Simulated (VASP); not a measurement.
# Ru in VASP: a series of runs

The runs below take Ru through single point, with LDA.

Everything below comes from runs of VASP 6.6.1. Logs are shortened: lines on timing, memory, paths and dates and some standing lists are left out, and cuts for length are marked.

## (1) The cell of the first run

The cell holds a slab with vacuum, 6 atoms: a = 2.675 Å, b = 4.224 Å, c = 21.405 Å, α = 90.00°, β = 90.00°, γ = 90.00°.

## (2) Single point, LDA

Input file INCAR:

```
SYSTEM = Ru
  ALGO = Normal
  EDIFF = 1E-6
  ENCUT = 520
  ISIF = 2
  ISMEAR = -1
  LASPH = .TRUE.
  LCHARG = .TRUE.
  LELF = .TRUE.
  LREAL = .FALSE.
  LVHAR = .TRUE.
  LWAVE = .FALSE.
  NBANDS = 51
  NELM = 100
  PREC = Accurate
  SIGMA = 0.08
```

Input file KPOINTS:

```
k-points
0
G
  14 9 1
  0 0 0
```

Input file POSCAR:

```
Ru
1.0
    2.6749329043      0.0000000000      0.0000000000
    0.0000000000      4.2243485903      0.0000000000
    0.0000000000      0.0000000000     21.4053000000
Ru
6
Direct
    0.7500000000      0.7500000000      0.3798673069
    0.2500000000      0.2500000000      0.4094005240
    0.2500000000      0.7500000000      0.4830429370
    0.7500000000      0.2500000000      0.5169570628
    0.7500000000      0.7500000000      0.5905994758
    0.2500000000      0.2500000000      0.6201326934
```

Potentials or basis: VASP PAW LDA potentials, release 64 (Ru_pv).

Command:

```console
$ cat potpaw_LDA.64/Ru_pv/POTCAR > POTCAR
$ mpirun -np 1 vasp_std > vasp.out
```

OUTCAR:

```text
SYSTEM = Ru
   EDIFF = 1E-6
   ENCUT = 520
   ISIF = 2
   ISMEAR = -1
   LASPH = .TRUE.
   LREAL = .FALSE.
   NELM = 100
   PREC = Accurate

 ion  position               nearest neighbor table
   1  0.750  0.750  0.380-   2 2.58   2 2.58   2 2.58   2 2.58   3 2.58   3 2.58
   2  0.250  0.250  0.409-   1 2.58   1 2.58   1 2.58   1 2.58   3 2.64   3 2.64   4 2.66   4 2.66

   3  0.250  0.750  0.483-   1 2.58   1 2.58   4 2.60   4 2.60   4 2.60   4 2.60   2 2.64   2 2.64
                             5 2.66   5 2.66
   4  0.750  0.250  0.517-   6 2.58   6 2.58   3 2.60   3 2.60   3 2.60   3 2.60   5 2.64   5 2.64
                             2 2.66   2 2.66
   5  0.750  0.750  0.591-   6 2.58   6 2.58   6 2.58   6 2.58   4 2.64   4 2.64   3 2.66   3 2.66

   6  0.250  0.250  0.620-   5 2.58   5 2.58   5 2.58   5 2.58   4 2.58   4 2.58

  LATTYP: Found a simple orthorhombic cell.
 ALAT       =     2.6749329043
 B/A-ratio  =     1.5792353459
 C/A-ratio  =     8.0021820232

  Lattice vectors:

 A1 = (   2.6749329043,   0.0000000000,   0.0000000000)
 A2 = (   0.0000000000,   4.2243485903,   0.0000000000)
 A3 = (   0.0000000000,   0.0000000000,  21.4053000000)

Analysis of symmetry for initial positions (statically):
=====================================================================
 Subroutine PRICEL returns:
 Original cell was already a primitive cell.

 Routine SETGRP: Setting up the symmetry group for a
 simple orthorhombic supercell.

 Subroutine GETGRP returns: Found  8 space group operations
 (whereof  2 operations were pure point group operations)
 out of a pool of  8 trial point group operations.

The static configuration has the point symmetry S_2 .
 The point group associated with its full space group is D_2h.

Analysis of symmetry for dynamics (positions and initial velocities):
=====================================================================
 Subroutine PRICEL returns:
 Original cell was already a primitive cell.

 Routine SETGRP: Setting up the symmetry group for a
 simple orthorhombic supercell.

 Subroutine GETGRP returns: Found  8 space group operations
 (whereof  2 operations were pure point group operations)
 out of a pool of  8 trial point group operations.

The dynamic configuration has the point symmetry S_2 .
 The point group associated with its full space group is D_2h.

 Subroutine INISYM returns: Found  8 space group operations
 (whereof  2 operations are pure point group operations),
 and found     1 'primitive' translations

----------------------------------------------------------------------------------------

                                     Primitive cell

  volume of cell :     241.8767

  direct lattice vectors                    reciprocal lattice vectors
     2.674932904  0.000000000  0.000000000     0.373841153  0.000000000  0.000000000
     0.000000000  4.224348590  0.000000000     0.000000000  0.236722888  0.000000000
     0.000000000  0.000000000 21.405300000     0.000000000  0.000000000  0.046717402

  length of vectors
     2.674932904  4.224348590 21.405300000     0.373841153  0.236722888  0.046717402

  position of ions in fractional coordinates (direct lattice)
     0.750000000  0.750000000  0.379867307
     0.250000000  0.250000000  0.409400524
     0.250000000  0.750000000  0.483042937
     0.750000000  0.250000000  0.516957063
     0.750000000  0.750000000  0.590599476
     0.250000000  0.250000000  0.620132693

  ion indices of the primitive-cell ions
   primitive index   ion index
                 1           1
                 2           2
                 3           3
                 4           4
                 5           5
                 6           6

----------------------------------------------------------------------------------------

 KPOINTS: k-points

Automatic generation of k-mesh.
 Grid dimensions read from file:
 generate k-points for:   14    9    1

 Generating k-lattice:

  Cartesian coordinates                     Fractional coordinates (reciprocal lattice)
     0.026702939  0.000000000  0.000000000     0.071428571  0.000000000  0.000000000
     0.000000000  0.026302543  0.000000000     0.000000000  0.111111111  0.000000000
     0.000000000  0.000000000  0.046717402     0.000000000  0.000000000  1.000000000

  Length of vectors
     0.026702939  0.026302543  0.046717402

  Shift w.r.t. Gamma in fractional coordinates (k-lattice)
     0.000000000  0.000000000  0.000000000

 Subroutine IBZKPT returns following result:
 ===========================================

 Found     40 irreducible k-points:

 Following reciprocal coordinates:
            Coordinates               Weight
  0.000000  0.000000  0.000000      1.000000
  0.071429  0.000000  0.000000      2.000000
  0.142857  0.000000  0.000000      2.000000
  0.214286  0.000000  0.000000      2.000000
  0.285714  0.000000  0.000000      2.000000
  0.357143  0.000000  0.000000      2.000000
[... 16 lines left out ...]
  0.428571  0.222222  0.000000      4.000000
  0.500000  0.222222  0.000000      2.000000
 [... further k-points ...]
   k-points           NKPTS =     40   k-points in BZ     NKDIM =     40   number of bands    NBANDS=     51
   number of dos      NEDOS =    301   number of ions     NIONS =      6
   total plane-waves  NPLWV = 102400
   dimension x,y,z NGX =    20 NGY =   32 NGZ =  160
   dimension x,y,z NGXF=    40 NGYF=   64 NGZF=  320
   ions per type =               6
   NGX,Y,Z   is equivalent  to a cutoff of  12.43, 12.59, 12.43 a.u.
   NGXF,Y,Z  is equivalent  to a cutoff of  24.86, 25.19, 24.85 a.u.
 SYSTEM =  Ru
   PREC   = accura    normal or accurate (medium, high low for compatibility)
   ISTART =      0    job   : 0-new  1-cont  2-samecut
   ICHARG =      2    charge: 1-file 2-atom 10-const
   ISPIN  =      1    spin polarized calculation?
   LNONCOLLINEAR =      F non collinear calculations
   LSORBIT =      F    spin-orbit coupling
   LASPH  =      T    aspherical Exc in radial PAW
   ENCUT  =  520.0 eV  38.22 Ry    6.18 a.u.   4.97  7.85 39.80*2*pi/ulx,y,z
   NELM   =    100;   NELMIN=  2; NELMDL= -5     # of ELM steps
   EDIFF  = 0.1E-05   stopping-criterion for ELM
   LREAL  =      F    real-space projection
[... 7 lines left out ...]
   TEBEG  =    0.0;   TEEND  =   0.0 temperature during run
   PSTRESS=    0.0 pullay stress
   NELECT =      84.0000    total number of electrons
   NUPDOWN=      -1.0000    fix difference up-down
   EMIN   =  10.00;   EMAX   =-10.00  energy-range for DOS
   EFERMI =   0.00;   METHOD = LEGACY
   ISMEAR =    -1;   SIGMA  =   0.08  broadening in eV -4-tet -1-fermi 0-gaus
   EFERMI_NEDOS =   21; number of points for ismear=-14 and -15
   IALGO  =     38    algorithm
   IMIX   =      4    mixing-type and parameters
     AMIX     =   0.40;   BMIX     =  1.00
     AMIX_MAG =   1.60;   BMIX_MAG =  1.00
  volume/ion in A,a.u.               =      40.31       272.04
  Fermi-wavevector in a.u.,A,eV,Ry     =   1.150721  2.174547 18.016266  1.324158
  Thomas-Fermi vector in A             =   2.287383
   LORBIT       =      0    0 simple, 1 ext, 2 COOP (PROOUT), +10 PAW based schemes
   GGA     = CA    functional components
   LHFCALC =     F    Hartree Fock is set to
   AEXX    =    0.0000 exact exchange contribution
   IVDW    =     0    specifies the selected vdW correction
   LEPSILON=     F    determine dielectric tensor
   LRPA    =     F    only Hartree local field effects (RPA)
 non-spin polarized calculation
  energy-cutoff  :      520.00
  volume of cell :      241.88
 maximum number of plane-waves:      6560
 NGX is ok and might be reduce to    20

 number of electron      83.9999989 magnetization

 Free energy of the ion-electron system (eV)
  ---------------------------------------------------
  ext. energy  EPLUGINS =         0.00000000
  ---------------------------------------------------
  free energy    TOTEN  =       -59.25569464 eV

  energy without entropy =      -59.08295164  energy(sigma->0) =      -59.16932314

 E-fermi :   0.8897     XC(G=0):  -5.7161

 val. band max:        0.8856188842   @ k =   0.5000   0.0000   0.0000
 cond. band min:       0.9019568025   @ k =   0.4286   0.3333   0.0000
 fundamental gap:      0.0163379183
 Fermi energy:         0.8896917572

 k-point     1 :       0.0000    0.0000    0.0000
  band No.  band energies     occupation
      1     -42.7364      2.00000
      2     -42.4484      2.00000
      3     -42.3490      2.00000
      4     -42.2899      2.00000
      5     -42.2022      2.00000
      6     -42.0273      2.00000
[... 43 lines left out ...]
     50       3.0662      0.00000
     51       3.1792      0.00000

 k-point     2 :       0.0714    0.0000    0.0000
  band No.  band energies     occupation
      1     -42.7214      2.00000
      2     -42.4408      2.00000
      3     -42.3356      2.00000
      4     -42.2851      2.00000
      5     -42.1883      2.00000
      6     -42.0585      2.00000
[... 43 lines left out ...]
     50       2.9156      0.00000
     51       3.0775      0.00000

 k-point     3 :       0.1429    0.0000    0.0000
  band No.  band energies     occupation
      1     -42.6777      2.00000
      2     -42.4214      2.00000
      3     -42.2975      2.00000
      4     -42.2744      2.00000
      5     -42.1479      2.00000
      6     -42.1378      2.00000
[... 43 lines left out ...]
     50       2.7324      0.00000
     51       2.9216      0.00000
[... 1027 lines left out ...]
 k-point    23 :       0.4286    0.2222    0.0000
  band No.  band energies     occupation
      1     -42.6507      2.00000
      2     -42.6054      2.00000
      3     -42.3581      2.00000
      4     -42.3550      2.00000
      5     -42.2428      2.00000
      6     -42.1443      2.00000
[... 43 lines left out ...]
     50       3.6027      0.00000
     51       5.3922      0.00000

 k-point    24 :       0.5000    0.2222    0.0000
  band No.  band energies     occupation
      1     -42.6514      2.00000
      2     -42.6514      2.00000
      3     -42.3639      2.00000
      4     -42.3639      2.00000
      5     -42.2066      2.00000
      6     -42.2066      2.00000
[... 43 lines left out ...]
     50       4.6782      0.00000
     51       5.3563      0.00000

 [... further k-points ...]
[... 5 lines left out ...]
  --------------------------------------------------------------------------------------
  -------------------------------------------------------------------------------------
  Total       -4.3349766     -2.1164284      0.3750914      0.0000000      0.0000000      0.0000000
  in kB      -28.7146400    -14.0191022      2.4845843      0.0000000      0.0000000      0.0000000
  external PRESSURE =     -13.4163860 kB  Pullay stress =       0.0000000 kB

 VOLUME and BASIS-vectors are now :
 -----------------------------------------------------------------------------
  energy-cutoff  :      520.00
  volume of cell :      241.88
      direct lattice vectors                 reciprocal lattice vectors
     2.674932904  0.000000000  0.000000000     0.373841153  0.000000000  0.000000000
     0.000000000  4.224348590  0.000000000     0.000000000  0.236722888  0.000000000
     0.000000000  0.000000000 21.405300000     0.000000000  0.000000000  0.046717402

 POSITION                                       TOTAL-FORCE (eV/Angst)
 -----------------------------------------------------------------------------------
      2.00620      3.16826      8.13117        -0.000000     -0.000000     -0.064645
      0.66873      1.05609      8.76334        -0.000000      0.000000     -0.030645
      0.66873      3.16826     10.33968         0.000000      0.000000      0.001679
      2.00620      1.05609     11.06562         0.000000      0.000000     -0.001679
      2.00620      3.16826     12.64196         0.000000     -0.000000      0.030645
      0.66873      1.05609     13.27413         0.000000      0.000000      0.064645
 -----------------------------------------------------------------------------------
    total drift:                                0.000000     -0.000000      0.000035

  FREE ENERGIE OF THE ION-ELECTRON SYSTEM (eV)
  ---------------------------------------------------
  free  energy   TOTEN  =       -59.2556946410 eV

  energy  without entropy=      -59.0829516423  energy(sigma->0) =      -59.16932314
```

It took 5.9 min on 1 thread of Intel Xeon 6975P-C (Granite Rapids), shared host; peak memory 0.46 GiB.

What came out:

| Quantity | Value |
| --- | --- |
| Free energy | -59.2557 eV |
| Largest force | 0.065 eV/Å |
| Band gap on the k mesh | zero (bands 42 and 43 overlap by 1.40 eV) |

Forces on the atoms (eV/Å):
```
Ru   0.000  0.000 -0.065
Ru   0.000  0.000 -0.031
Ru   0.000  0.000  0.002
Ru   0.000  0.000 -0.002
Ru   0.000  0.000  0.031
Ru   0.000  0.000  0.065
```

Caveat: there is no dipole correction, which matters where the two faces differ.

(Part 1 of 2 ends here.)
